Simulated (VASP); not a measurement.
# PbSe: single point with HSE06

PbSe:

```
CELL_PARAMETERS angstrom
0.00000 3.08870 3.08870
3.08870 0.00000 3.08870
3.08870 3.08870 0.00000
ATOMIC_POSITIONS crystal
Pb 0.00000 0.00000 0.00000
Se 0.50000 0.50000 0.50000
```

```yaml
Program: VASP 6.6.1
Task: single point
Functional: HSE06
Potentials_or_basis: VASP PAW PBE potentials, release 64 (Pb_d, Se)
Cutoff: 400 eV
k_mesh: 6 × 6 × 6
Occupations: gaussian, width 0.01 eV
Spin: no spin polarisation
```

```yaml
Pressure: -0.3 GPa
Band_gap_on_the_k_mesh: 0.80 eV
```

Levels at points of the mesh, in eV from the valence-band top:
| k point | band 7 | band 8 | band 9 | band 10 | band 11 | band 12 | band 13 | band 14 |
| --- | --- | --- | --- | --- | --- | --- | --- | --- |
| (0.00, 0.00, 0.00) | -6.68 | -2.04 | -2.04 | -2.04 | 5.44 | 5.44 | 5.44 | 7.24 |
| (0.50, 0.00, 0.00) | -9.42 | -1.64 | -1.64 | 0.00 | 0.80 | 2.25 | 2.25 | 9.31 |
| (0.50, 0.50, 0.00) | -7.84 | -5.33 | -3.47 | -3.47 | 4.30 | 6.37 | 6.37 | 6.83 |

Wall time 82 min on 1 thread of Intel(R) Xeon(R) Platinum 8259CL CPU @ 2.50GHz (Skylake/Cascade Lake) (shared host), peak memory 0.28 GiB.

Caveat: the PAW data sets were made with another functional, which shifts forces and pressure a little; spin-orbit coupling is left out, which moves the levels of the heavy elements. A k mesh can miss the band edges.
